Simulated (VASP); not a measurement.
# PbSe2 (P4/mmm) in VASP: a series of runs

The runs below take PbSe2 through single point, relaxation of cell and atoms, with PBE.

Program: VASP 6.6.1. These are calculated values, not measurements. Logs are shortened: lines on timing, memory, paths and dates and some standing lists are left out, and cuts for length are marked.

**1. The cell of the first run**

The structure is tetragonal, space group P4/mmm (No. 123). Conventional cell: a = 4.131 Å, b = 4.131 Å, c = 5.682 Å, α = 90.00°, β = 90.00°, γ = 90.00°. Within 3.7 Å of Pb (site symmetry 4/mmm) lie 6 Se at 2.84 to 2.92 Å. Se (site symmetry 4/mmm) has 2 Pb at 2.84 Å within 3.7 Å. Se (site symmetry 4/mmm) has 4 Pb at 2.92 Å within 3.8 Å.

**2. Single point, PBE**

File INCAR:

```
PREC = Accurate
ENCUT = 520
EDIFF = 1E-7
ISMEAR = 0
SIGMA = 0.1
LREAL = F
LASPH = T
NELM = 100
ALGO = Normal
ISIF = 2
LWAVE = F
LCHARG = T
GGA = PE
LELF = T
LVHAR = T
NBANDS = 20
```

File KPOINTS:

```
regular mesh
0
Gamma
  12 12 8
```

File POSCAR:

```
PbSe2
1.0
    4.1309078227      0.0000000000      0.0000000000
    0.0000000000      4.1309078227      0.0000000000
    0.0000000000      0.0000000000      5.6815821746
Pb Se
1 2
Direct
    0.0000000000      0.0000000000      0.0000000000
    0.0000000000      0.0000000000      0.5000000000
    0.5000000000      0.5000000000      0.0000000000
```

Potentials or basis: VASP PAW PBE potentials, release 64 (Pb_d, Se).

Launch:

```bash
$ cat potpaw_PBE.64/Pb_d/POTCAR potpaw_PBE.64/Se/POTCAR > POTCAR
$ mpirun -np 1 vasp_std > vasp.out
```

OUTCAR:

```text
PREC = Accurate
   ENCUT = 520
   EDIFF = 1E-7
   ISMEAR = 0
   LREAL = F
   LASPH = T
   NELM = 100
   ISIF = 2
   GGA = PE

 ion  position               nearest neighbor table
   1  0.000  0.000  0.000-   2 2.84   2 2.84   3 2.92   3 2.92   3 2.92   3 2.92
   2  0.000  0.000  0.500-   1 2.84   1 2.84
   3  0.500  0.500  0.000-   1 2.92   1 2.92   1 2.92   1 2.92

  LATTYP: Found a simple tetragonal cell.
 ALAT       =     4.1309078227
 C/A-ratio  =     1.3753834311

  Lattice vectors:

 A1 = (   4.1309078227,   0.0000000000,   0.0000000000)
 A2 = (   0.0000000000,   4.1309078227,   0.0000000000)
 A3 = (   0.0000000000,   0.0000000000,   5.6815821746)

Analysis of symmetry for initial positions (statically):
=====================================================================
 Subroutine PRICEL returns:
 Original cell was already a primitive cell.

 Routine SETGRP: Setting up the symmetry group for a
 simple tetragonal supercell.

 Subroutine GETGRP returns: Found 16 space group operations
 (whereof 16 operations were pure point group operations)
 out of a pool of 16 trial point group operations.

The static configuration has the point symmetry D_4h.

Analysis of symmetry for dynamics (positions and initial velocities):
=====================================================================
 Subroutine PRICEL returns:
 Original cell was already a primitive cell.

 Routine SETGRP: Setting up the symmetry group for a
 simple tetragonal supercell.

 Subroutine GETGRP returns: Found 16 space group operations
 (whereof 16 operations were pure point group operations)
 out of a pool of 16 trial point group operations.

The dynamic configuration has the point symmetry D_4h.

 Subroutine INISYM returns: Found 16 space group operations
 (whereof 16 operations are pure point group operations),
 and found     1 'primitive' translations

----------------------------------------------------------------------------------------

                                     Primitive cell

  volume of cell :      96.9528

  direct lattice vectors                    reciprocal lattice vectors
     4.130907823  0.000000000  0.000000000     0.242077539  0.000000000  0.000000000
     0.000000000  4.130907823  0.000000000     0.000000000  0.242077539  0.000000000
     0.000000000  0.000000000  5.681582175     0.000000000  0.000000000  0.176007311

  length of vectors
     4.130907823  4.130907823  5.681582175     0.242077539  0.242077539  0.176007311

[... 76 lines left out ...]
   ISPIN  =      1    spin polarized calculation?
   LNONCOLLINEAR =      F non collinear calculations
   LSORBIT =      F    spin-orbit coupling
   LASPH  =      T    aspherical Exc in radial PAW
   ENCUT  =  520.0 eV  38.22 Ry    6.18 a.u.   7.68  7.68 10.56*2*pi/ulx,y,z
   NELM   =    100;   NELMIN=  2; NELMDL= -5     # of ELM steps
   EDIFF  = 0.1E-06   stopping-criterion for ELM
   LREAL  =      F    real-space projection
   EDIFFG = 0.1E-05   stopping-criterion for IOM
   NSW    =      0    number of steps for IOM
   IBRION =     -1    ionic relax: 0-MD 1-quasi-New 2-CG
   NFREE  =      0    steps in history (QN), initial steepest desc. (CG)
   ISIF   =      2    stress and relaxation
   ISYM   =      2    0-nonsym 1-usesym 2-fastsym
   POTIM  = 0.5000    time-step for ionic-motion
   TEBEG  =    0.0;   TEEND  =   0.0 temperature during run
   PSTRESS=    0.0 pullay stress
   NELECT =      26.0000    total number of electrons
   NUPDOWN=      -1.0000    fix difference up-down
   EMIN   =  10.00;   EMAX   =-10.00  energy-range for DOS
   EFERMI =   0.00;   METHOD = LEGACY
   ISMEAR =     0;   SIGMA  =   0.10  broadening in eV -4-tet -1-fermi 0-gaus
   EFERMI_NEDOS =   21; number of points for ismear=-14 and -15
   IALGO  =     38    algorithm
   IMIX   =      4    mixing-type and parameters
     AMIX     =   0.40;   BMIX     =  1.00
     AMIX_MAG =   1.60;   BMIX_MAG =  1.00
  volume/ion in A,a.u.               =      32.32       218.09
  Fermi-wavevector in a.u.,A,eV,Ry     =   1.055713  1.995008 15.164099  1.114530
  Thomas-Fermi vector in A             =   2.190922
   LORBIT       =      0    0 simple, 1 ext, 2 COOP (PROOUT), +10 PAW based schemes
   GGA     = PE    functional components
   LHFCALC =     F    Hartree Fock is set to
   AEXX    =    0.0000 exact exchange contribution
   IVDW    =     0    specifies the selected vdW correction
   LEPSILON=     F    determine dielectric tensor
   LRPA    =     F    only Hartree local field effects (RPA)
 non-spin polarized calculation
 Gauss-broadening in eV      SIGMA  =   0.10
  energy-cutoff  :      520.00
  volume of cell :       96.95
 maximum number of plane-waves:      2624
 NGX is ok and might be reduce to    32
   NGX = 15   NGY = 15   NGZ = 21

 number of electron      25.9999999 magnetization

 Free energy of the ion-electron system (eV)
  ---------------------------------------------------
  ext. energy  EPLUGINS =         0.00000000
  ---------------------------------------------------
  free energy    TOTEN  =        -9.85114917 eV

  energy without entropy =       -9.82244026  energy(sigma->0) =       -9.83679472

 E-fermi :   2.1849     XC(G=0):  -8.6383

 val. band max:        2.1826500011   @ k =   0.2500   0.0000   0.2500
 cond. band min:       2.1876587848   @ k =   0.0833   0.0833   0.5000
 fundamental gap:      0.0050087837
 Fermi energy:         2.1849365422

 k-point     1 :       0.0000    0.0000    0.0000
  band No.  band energies     occupation
      1     -14.4433      2.00000
      2     -14.3310      2.00000
      3     -14.3060      2.00000
      4     -14.2438      2.00000
      5     -14.2438      2.00000
      6     -10.8942      2.00000
[... 541 lines left out ...]
     19       9.2290      0.00000
     20      10.3866      0.00000

 [... further k-points ...]
[... 5 lines left out ...]
  --------------------------------------------------------------------------------------
  -------------------------------------------------------------------------------------
  Total        0.0248565      0.0248565      0.0025465      0.0000000      0.0000000      0.0000000
  in kB        0.4107628      0.4107628      0.0420814      0.0000000      0.0000000      0.0000000
  external PRESSURE =       0.2878690 kB  Pullay stress =       0.0000000 kB

 VOLUME and BASIS-vectors are now :
 -----------------------------------------------------------------------------
  energy-cutoff  :      520.00
  volume of cell :       96.95
      direct lattice vectors                 reciprocal lattice vectors
     4.130907823  0.000000000  0.000000000     0.242077539  0.000000000  0.000000000
     0.000000000  4.130907823  0.000000000     0.000000000  0.242077539  0.000000000
     0.000000000  0.000000000  5.681582175     0.000000000  0.000000000  0.176007311

 POSITION                                       TOTAL-FORCE (eV/Angst)
 -----------------------------------------------------------------------------------
      0.00000      0.00000      0.00000         0.000000      0.000000      0.000000
      0.00000      0.00000      2.84079         0.000000      0.000000      0.000000
      2.06545      2.06545      0.00000         0.000000      0.000000      0.000000
 -----------------------------------------------------------------------------------
    total drift:                                0.000000     -0.000000     -0.000000

  FREE ENERGIE OF THE ION-ELECTRON SYSTEM (eV)
  ---------------------------------------------------
  free  energy   TOTEN  =        -9.8511491749 eV

  energy  without entropy=       -9.8224402650  energy(sigma->0) =       -9.83679472
```

OSZICAR:

```text
N       E                     dE             d eps       ncg     rms          rms(c)
DAV:   1     0.217867628771E+03    0.21787E+03   -0.11536E+04  5608   0.121E+03
DAV:   2     0.103455938797E+02   -0.20752E+03   -0.20032E+03  5940   0.309E+02
DAV:   3    -0.945281837813E+01   -0.19798E+02   -0.19477E+02  7320   0.104E+02
DAV:   4    -0.101380689034E+02   -0.68525E+00   -0.67726E+00  6532   0.213E+01
DAV:   5    -0.101601203246E+02   -0.22051E-01   -0.22042E-01  7632   0.405E+00    0.302E+00
DAV:   6    -0.986161430359E+01    0.29851E+00   -0.10148E+00  8220   0.812E+00    0.184E+00
DAV:   7    -0.987057625133E+01   -0.89619E-02   -0.40001E-01  6588   0.196E+00    0.127E+00
DAV:   8    -0.985005691711E+01    0.20519E-01   -0.16628E-01  6624   0.115E+00    0.740E-01
DAV:   9    -0.985100264169E+01   -0.94572E-03   -0.99446E-03  6056   0.940E-01    0.106E-01
DAV:  10    -0.985102812096E+01   -0.25479E-04   -0.51135E-04  7552   0.217E-01    0.562E-02
DAV:  11    -0.985113828408E+01   -0.11016E-03   -0.14854E-04  5900   0.964E-02    0.186E-02
DAV:  12    -0.985114802920E+01   -0.97451E-05   -0.21423E-05  6476   0.549E-02    0.605E-03
DAV:  13    -0.985114908806E+01   -0.10589E-05   -0.24338E-06  6300   0.919E-03    0.177E-03
DAV:  14    -0.985114917486E+01   -0.86800E-07   -0.51378E-07  5740   0.445E-03
   1 F= -.98511492E+01 E0= -.98367947E+01  d E =-.287089E-01
```

stdout:

```text
POSCAR found type information on POSCAR PbSe
 POSCAR found :  2 types and       3 ions
 scaLAPACK will be used
 LDA part: xc-table for (Slater+PW92), standard interpolation
 POSCAR, INCAR and KPOINTS ok, starting setup
 FFT: planning ... GRIDC
 FFT: planning ... GRID_SOFT
 FFT: planning ... GRID
 WAVECAR not read
 entering main loop
```

It took 77 s on 1 thread of Intel Xeon 6975P-C (Granite Rapids), shared host; peak memory 0.38 GiB.

What came out:

* Free energy: -9.8511 eV
* Pressure: 0.0 GPa
* Band gap on the k mesh: zero (band 13 reaches 2.40 eV, above the bottom of band 14 at 1.46 eV)

Caveat: spin-orbit coupling is left out, which moves the levels of the heavy elements.

**3. Relaxation of cell and atoms, PBE**

This run uses another cell than the first one, of 38.20 Å³/atom, 1.182 times its volume.

File INCAR:

```
SYSTEM = PbSe2
  PREC = Accurate
  ENCUT = 600
  EDIFF = 1E-6
  ISMEAR = 0
  SIGMA = 0.1
  LREAL = .False.
  LASPH = .True.
  NELM = 100
  ALGO = Normal
  ISIF = 3
  LWAVE = .False.
  LCHARG = .False.
  GGA = PE
  IBRION = 2
  NSW = 100
  EDIFFG = -0.01
```

File KPOINTS:

```
Automatic mesh
0
Gamma
  12 12 8
  0 0 0
```

File POSCAR:

```
PbSe2
1.0
    4.3274935000      0.0000000000      0.0000000000
    0.0000000000      4.3274935000      0.0000000000
    0.0000000000      0.0000000000      6.1200000000
Pb Se
1 2
Direct
    0.0000000000      0.0000000000      0.0000000000
    0.0000000000      0.0000000000      0.5000000000
    0.5000000000      0.5000000000      0.0000000000
```

Potentials or basis: VASP PAW PBE potentials, release 64 (Pb_d, Se).

Launch:

```bash
$ cat potpaw_PBE.64/Pb_d/POTCAR potpaw_PBE.64/Se/POTCAR > POTCAR
$ mpirun -np 1 vasp_std > vasp.out
```

OUTCAR:

```text
SYSTEM = PbSe2
   PREC = Accurate
   ENCUT = 600
   EDIFF = 1E-6
   ISMEAR = 0
   LREAL = .False.
   LASPH = .True.
   NELM = 100
   ISIF = 3
   GGA = PE
   IBRION = 2
   NSW = 100
   EDIFFG = -0.01

 ion  position               nearest neighbor table
   1  0.000  0.000  0.000-   3 3.06   3 3.06   3 3.06   3 3.06   2 3.06   2 3.06
   2  0.000  0.000  0.500-   1 3.06   1 3.06
   3  0.500  0.500  0.000-   1 3.06   1 3.06   1 3.06   1 3.06

  LATTYP: Found a simple tetragonal cell.
 ALAT       =     4.3274935000
 C/A-ratio  =     1.4142135627

  Lattice vectors:

 A1 = (   4.3274935000,   0.0000000000,   0.0000000000)
 A2 = (   0.0000000000,   4.3274935000,   0.0000000000)
 A3 = (   0.0000000000,   0.0000000000,   6.1200000000)

Analysis of symmetry for initial positions (statically):
=====================================================================
 Subroutine PRICEL returns:
 Original cell was already a primitive cell.

 Routine SETGRP: Setting up the symmetry group for a
 simple tetragonal supercell.

 Subroutine GETGRP returns: Found 16 space group operations
[... 171 lines left out ...]
------------------------ aborting loop because EDIFF is reached ----------------------------------------

  FORCE on cell =-STRESS in cart. coord.  units (eV):
  Direction    XX          YY          ZZ          XY          YZ          ZX
  --------------------------------------------------------------------------------------
  -------------------------------------------------------------------------------------
  Total       -2.3457373     -2.3457373     -3.0013323      0.0000000      0.0000000      0.0000000
  in kB      -32.7918328    -32.7918328    -41.9566099      0.0000000      0.0000000      0.0000000
  external PRESSURE =     -35.8467585 kB  Pullay stress =       0.0000000 kB
[... 246 lines left out ...]
--------------------------------------- Ionic step        8  -------------------------------------------

 number of electron      26.0000005 magnetization

 Free energy of the ion-electron system (eV)
  ---------------------------------------------------
  ext. energy  EPLUGINS =         0.00000000
  ---------------------------------------------------
  free energy    TOTEN  =        -9.85185718 eV

  energy without entropy =       -9.82303936  energy(sigma->0) =       -9.83744827

 E-fermi :   2.1675     XC(G=0):  -8.6301

 val. band max:        2.1663785280   @ k =   0.2500   0.0000   0.2500
 cond. band min:       2.1701822329   @ k =   0.0833   0.0833   0.5000
 fundamental gap:      0.0038037049
 Fermi energy:         2.1674541506

 k-point     1 :       0.0000    0.0000    0.0000
  band No.  band energies     occupation
      1     -14.4577      2.00000
      2     -14.3460      2.00000
      3     -14.3212      2.00000
      4     -14.2596      2.00000
      5     -14.2596      2.00000
      6     -10.8993      2.00000
[... 457 lines left out ...]
      4     -14.2732      2.00000
      5     -14.2702      2.00000
      6      -9.6043      2.00000
[... 9 lines left out ...]
     16       8.1828      0.00000
     17       8.4658      0.00000

 [... further k-points ...]
[... 5 lines left out ...]
  --------------------------------------------------------------------------------------
  -------------------------------------------------------------------------------------
  Total        0.0020315      0.0020315      0.0066265      0.0000000      0.0000000      0.0000000
  in kB        0.0335070      0.0335070      0.1092951      0.0000000      0.0000000      0.0000000
  external PRESSURE =       0.0587697 kB  Pullay stress =       0.0000000 kB
[... 18 lines left out ...]
  FREE ENERGIE OF THE ION-ELECTRON SYSTEM (eV)
  ---------------------------------------------------
  free  energy   TOTEN  =        -9.8518571770 eV

  energy  without entropy=       -9.8230393644  energy(sigma->0) =       -9.83744827

 reached required accuracy - stopping structural energy minimisation
```

Wall time 11 min (1 thread of Intel Xeon 6975P-C (Granite Rapids), shared host); peak memory 0.52 GiB.

What came out:

- Free energy: -9.8519 eV
- Relaxed volume: 32.38 Å³/atom
- Relaxed cell: a = 4.135 Å, b = 4.135 Å, c = 5.682 Å, α = 90.00°, β = 90.00°, γ = 90.00°
- Space group after relaxing (to 0.05 Å): P4/mmm (No. 123)
- Energy gained by relaxing: 80.5 meV/atom
- Ionic steps: 8
- Pressure after relaxing: 0.0 GPa
- Band gap on the k mesh: zero (band 13 reaches 2.38 eV, above the bottom of band 14 at 1.44 eV)

The path:
| step | energy change (eV) | largest force (eV/Å) | pressure (GPa) | volume (Å³) |
| --- | --- | --- | --- | --- |
| 1 | 0.0000 | 0.0000 | -3.58 | 114.61 |
| 2 | -0.2232 | 0.0000 | -1.20 | 101.00 |
| 3 | -0.2396 | 0.0000 | -0.05 | 97.22 |
| 4 | -0.2397 | 0.0000 | 0.05 | 96.89 |
| 5 | -0.2412 | 0.0000 | 0.05 | 96.93 |
| 6 | -0.2416 | 0.0000 | 0.05 | 96.98 |
| 7 | -0.2416 | 0.0000 | 0.05 | 96.97 |
| 8 | -0.2416 | 0.0000 | 0.01 | 97.14 |

Final structure:
```yaml
crystal:
  lattice:
    - [4.13459, 0.00000, 0.00000]
    - [0.00000, 4.13459, 0.00000]
    - [0.00000, 0.00000, 5.68240]
  atoms:
    - { symbol: Pb, position: [0.00000, 0.00000, 0.00000] }
    - { symbol: Se, position: [0.00000, 0.00000, 0.50000] }
    - { symbol: Se, position: [0.50000, 0.50000, 0.00000] }
```

Levels at points of the mesh, in eV from the Fermi level:
```
           k point  band 11  band 12  band 13  band 14  band 15  band 16
(0.00, 0.00, 0.00)    -2.37    -0.18     0.17     0.17     5.20     5.43
(0.50, 0.00, 0.00)    -0.93    -0.81    -0.18     0.64     2.26     3.24
(0.50, 0.50, 0.00)    -2.95    -0.80    -0.80    -0.63     5.74     5.74
(0.00, 0.00, 0.50)    -1.61    -0.02    -0.02     0.37     3.74     5.55
(0.50, 0.00, 0.50)    -0.67     0.16     0.21     1.55     1.72     2.40
(0.50, 0.50, 0.50)    -1.24    -1.24    -0.81     0.65     3.27     6.71
```

Caveat: the volume moved by over 15 % at a fixed basis, so the end points are rough; spin-orbit coupling is left out, which moves the levels of the heavy elements.

**4. Single point, PBE**

File INCAR:

```
SYSTEM = PbSe2
PREC     = Accurate       ! precision mode
ENCUT    = 520            ! plane-wave cutoff, eV
EDIFF    = 1E-7           ! SCF threshold, eV
ISMEAR   = 0              ! smearing method
SIGMA    = 0.1            ! smearing width, eV
LREAL    = .False.        ! projectors in reciprocal space
LASPH    = .True.         ! aspherical terms in the spheres
NELM     = 100            ! most SCF steps
ALGO     = Normal         ! electronic algorithm
ISIF     = 2              ! what is computed and relaxed
LWAVE    = .False.        ! write WAVECAR
LCHARG   = .False.        ! write CHGCAR
GGA      = PE             ! functional
NBANDS   = 20             ! bands
```

KPOINTS is that of step 3.

File POSCAR:

```
PbSe2
1.0
    4.1309078227      0.0000000000      0.0000000000
    0.0000000000      4.1309078227      0.0000000000
    0.0000000000      0.0000000000      5.6815821746
Pb Se
1 2
Direct
    0.0000000000      0.0000000000      0.0000000000
    0.0000000000      0.0000000000      0.5000000000
    0.5000000000      0.5000000000      0.0000000000
```

Launch:

```bash
$ cat potpaw_PBE.64/Pb_d/POTCAR potpaw_PBE.64/Se/POTCAR > POTCAR
$ mpirun -np 1 vasp_std > vasp.out
```

Run time: 78 s. Hardware: 1 thread of Intel Xeon 6975P-C (Granite Rapids), shared host; peak memory 0.38 GiB.

The run converged. Its results:

| Item | Value |
| --- | --- |
| Free energy | -9.8511 eV |
| Pressure | 0.0 GPa |
| Band gap on the k mesh | zero (band 13 reaches 2.40 eV, above the bottom of band 14 at 1.46 eV) |

Levels at points of the mesh, in eV from the Fermi level:
| k point | band 11 | band 12 | band 13 | band 14 | band 15 | band 16 |
| --- | --- | --- | --- | --- | --- | --- |
| (0.00, 0.00, 0.00) | -2.38 | -0.18 | 0.17 | 0.17 | 5.20 | 5.43 |
| (0.50, 0.00, 0.00) | -0.94 | -0.82 | -0.18 | 0.65 | 2.26 | 3.24 |
| (0.50, 0.50, 0.00) | -2.95 | -0.80 | -0.80 | -0.63 | 5.74 | 5.74 |
| (0.00, 0.00, 0.50) | -1.62 | -0.02 | -0.02 | 0.37 | 3.74 | 5.54 |
| (0.50, 0.00, 0.50) | -0.67 | 0.16 | 0.21 | 1.56 | 1.73 | 2.40 |
| (0.50, 0.50, 0.50) | -1.24 | -1.24 | -0.82 | 0.65 | 3.27 | 6.72 |

Caveat: spin-orbit coupling is left out, which moves the levels of the heavy elements.
